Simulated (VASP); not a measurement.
**Li3Ag: single point with LDA**

The system is Li3Ag.

```
CELL_PARAMETERS angstrom
0.00000 3.20195 3.20195
3.20195 0.00000 3.20195
3.20195 3.20195 0.00000
ATOMIC_POSITIONS crystal
Li 0.25000 0.25000 0.25000
Li 0.75000 0.75000 0.75000
Li 0.50000 0.50000 0.50000
Ag 0.00000 0.00000 0.00000
```

* Program: VASP 6.6.1
* Task: single point
* Functional: LDA
* Potentials or basis: VASP PAW LDA potentials, release 64 (Li_sv, Ag)
* Cutoff: 750 eV
* k mesh: 4 × 4 × 4
* Occupations: gaussian, width 0.1 eV
* Spin: no spin polarisation

- Pressure: -2.4 GPa
- Band gap on the k mesh: zero (bands 10 and 11 overlap by 4.53 eV)

Levels at points of the mesh, in eV from the Fermi level:
```
           k point  band 8  band 9  band 10  band 11  band 12  band 13
(0.00, 0.00, 0.00)   -4.63   -4.63     3.81     3.81     3.81     4.85
(0.50, 0.00, 0.00)   -4.58   -3.19    -2.07     2.86     2.86     3.68
(0.50, 0.50, 0.00)   -4.55   -2.39    -1.36     0.01     0.01     3.48
```

Wall time 16 s on 1 thread of Intel Xeon 8481C, on a shared host, peak memory 0.19 GiB.

Caveat: the k points lie up to 0.42 Å⁻¹ apart, too coarse for converged energies and pressures of a metal.
